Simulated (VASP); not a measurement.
ZnO, 4 atoms in the cell. It takes space group P6_3mc (No. 186, hexagonal). Conventional cell: a = 3.249 Å, b = 3.249 Å, c = 5.206 Å, α = 90.00°, β = 90.00°, γ = 120.00°. Zn (site symmetry 3m) has 4 O at 1.97 to 1.98 Å within 2.6 Å. Within 2.6 Å of O (site symmetry 3m) lie 4 Zn at 1.97 to 1.98 Å. 

- Program: VASP 6.6.1
- Task: single point
- Functional: PBE
- Dispersion: D3(BJ)
- Potentials or basis: VASP PAW PBE potentials, release 64 (Zn, O)
- Cutoff: 600 eV
- k mesh: 7 × 7 × 4, shifted
- Occupations: gaussian, width 0.01 eV
- Spin: no spin polarisation
- Dipole correction: no
- Further INCAR settings: ALGO = Normal; EDIFF = 1e-06; NBANDS = 26; ISYM = 0

Potentials or basis: VASP PAW PBE potentials, release 64 (Zn, O).

The run is started by

```console
$ cat potpaw_PBE.64/Zn/POTCAR potpaw_PBE.64/O/POTCAR > POTCAR
$ mpirun -np 1 vasp_std > vasp.out
```

Hardware: 1 thread of Intel Xeon 8481C (shared host).

**Question.** How long does it take, and how much memory?

**Answer.** Wall time 5.7 min on 1 thread of Intel Xeon 8481C, with other jobs on the host, peak memory 0.46 GiB. Counts: scf iterations 15, k points 294.
